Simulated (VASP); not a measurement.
Set up this calculation in VASP 6.6.1, as the native input.

| Item | Value |
| --- | --- |
| Task | relaxation of cell and atoms |
| Functional | PBE |
| Dispersion | D4 |
| Potentials or basis | VASP PAW PBE potentials, release 64 (B, N) |
| Cutoff | 600 eV |
| k mesh | 18 × 18 × 8 |
| Occupations | gaussian, width 0.02 eV |
| Spin | no spin polarisation |
| Target pressure | 3 GPa |
| Dipole correction | no |
| Further INCAR settings | ALGO = Normal; EDIFF = 1e-07; IBRION = 2; EDIFFG = -0.004; NSW = 70; ISIF = 3 |

The structure of BN lies in POSCAR:

```
BN
1.0
    2.5258332681      0.0000000000      0.0000000000
   -1.2629166340      2.1874357759      0.0000000000
    0.0000000000      0.0000000000      4.1779654464
B N
2 2
Direct
    0.6666666667      0.3333333333      0.0003075567
    0.3333333333      0.6666666667      0.5003075567
    0.6666666667      0.3333333333      0.3746924433
    0.3333333333      0.6666666667      0.8746924433
```

The input as run:

INCAR

```
ALGO     = Normal         # electronic algorithm
EDIFF    = 1E-7           # SCF threshold, eV
EDIFFG   = -0.004         # ionic threshold
ENCUT    = 600            # plane-wave cutoff, eV
GGA      = PE             # functional
GGA_COMPAT= False        
IBRION   = 2              # ionic algorithm
ISIF     = 3              # what is computed and relaxed
ISMEAR   = 0              # smearing method
IVDW     = 13             # dispersion correction
LASPH    = True           # aspherical terms in the spheres
LCHARG   = False          # write CHGCAR
LREAL    = False          # projectors in reciprocal space
LWAVE    = False          # write WAVECAR
NELM     = 120            # most SCF steps
NELMIN   = 4            
NSW      = 70             # ionic steps
PREC     = Accurate       # precision mode
PSTRESS  = 30.0         
SIGMA    = 0.02           # smearing width, eV
```

KPOINTS

```
k-points
0
Gamma
  18 18 8
```

Potentials or basis: VASP PAW PBE potentials, release 64 (B, N).

Command:

```bash
$ cat potpaw_PBE.64/B/POTCAR potpaw_PBE.64/N/POTCAR > POTCAR
$ mpirun -np 1 vasp_std > vasp.out
```

Results of the run:

```
Relaxed volume                                             : 5.83 Å³/atom
Relaxed cell                                               : a = 2.535 Å, b = 2.535 Å, c = 4.193 Å, α = 90.00°, β = 90.00°, γ = 120.00°
Space group after relaxing (to 0.1 Å)                      : P6_3mc (No. 186)
Energy change on relaxing (the run minimises the enthalpy) : -2.1 meV/atom
Ionic steps                                                : 6
Pressure after relaxing                                    : 3.1 GPa
Band gap on the k mesh                                     : 5.16 eV (least direct gap 8.34 eV)
Dispersion energy per atom                                 : -0.241 eV
```

Caveat: the cell is relaxed towards a set pressure, so the run minimises the enthalpy, not the energy.

It took 2.8 min on 1 thread of Intel Xeon 8481C (shared host), peak memory 0.18 GiB.
